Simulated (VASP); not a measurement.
Crystal: KCaZn4.

```xyz
6
Lattice="-2.7151 2.7151 3.9768 2.7151 -2.7151 3.9768 2.7151 2.7151 -3.9768" Properties=species:S:1:pos:R:3 pbc="T T T"
K     0.0000    0.0000    0.0000
Ca    0.0000    0.0000    3.9768
Zn    1.3576    1.3576    1.9884
Zn    1.3576    1.3576   -1.9884
Zn   -1.3576    1.3576    1.9884
Zn    1.3576   -1.3576    1.9884
```

The cell was generated, and may not be a known phase.

```yaml
Program: VASP 6.6.1
Task: relaxation of cell and atoms
Functional: PBE
Potentials_or_basis: VASP PAW PBE potentials, release 64 (K_sv, Ca_sv, Zn)
Cutoff: 600 eV
k_mesh: 4 × 4 × 4
Occupations: gaussian, width 0.2 eV
Spin: no spin polarisation
```

At the start: pressure 19.2 GPa; volume 19.54 Å³/atom.

Problem. Where does the relaxation end?

Solution. Over 12 steps the energy falls by 569.5 meV/atom and the volume is 25.93 Å³/atom (+32.7 %); space group I4/mmm (No. 139, to 0.1 Å) before and after.

Step by step:
| step | energy change (eV) | largest force (eV/Å) | pressure (GPa) | volume (Å³) |
| --- | --- | --- | --- | --- |
| 1 | 0.0000 | 0.0000 | 19.17 | 117.27 |
| 2 | -2.7694 | 0.0000 | 1.23 | 161.16 |
| 3 | -2.8537 | 0.0000 | -0.15 | 170.00 |
| 4 | -2.7999 | 0.0000 | -2.01 | 188.58 |
| 5 | -2.8647 | 0.0000 | -0.96 | 176.75 |
| 6 | -3.0161 | 0.0000 | -1.00 | 173.92 |
| 7 | -3.3328 | 0.0000 | -1.14 | 164.26 |
| 8 | -2.2078 | 0.0000 | 5.91 | 140.70 |
| 9 | -3.4051 | 0.0000 | -0.74 | 160.73 |
| 10 | -3.4120 | 0.0000 | -0.43 | 159.05 |
| 11 | -3.4122 | 0.0000 | -0.51 | 159.48 |
| 12 | -3.4171 | 0.0000 | 0.15 | 155.60 |

Final structure:
```yaml
crystal:
  lattice:
    - [-2.65642, 2.65642, 5.51265]
    - [2.65642, -2.65642, 5.51265]
    - [2.65642, 2.65642, -5.51265]
  atoms:
    - { symbol: K, position: [0.00000, 0.00000, 0.00000] }
    - { symbol: Ca, position: [0.50000, 0.50000, 0.00000] }
    - { symbol: Zn, position: [0.50000, 0.50000, 0.50000] }
    - { symbol: Zn, position: [0.00000, 0.00000, 0.50000] }
    - { symbol: Zn, position: [0.50000, 0.00000, 0.00000] }
    - { symbol: Zn, position: [0.00000, 0.50000, 0.00000] }
```

Caveat: the volume moved by over 15 % at a fixed basis, so the end points are rough.

Timing: the PBE cell relaxation behind this (6 atoms in its input) needed 15 min on one MPI rank of Intel Xeon Platinum 8375C (Ice Lake). The command was `mpirun -np 1 vasp_std > vasp.out`. The host was shared with other jobs.
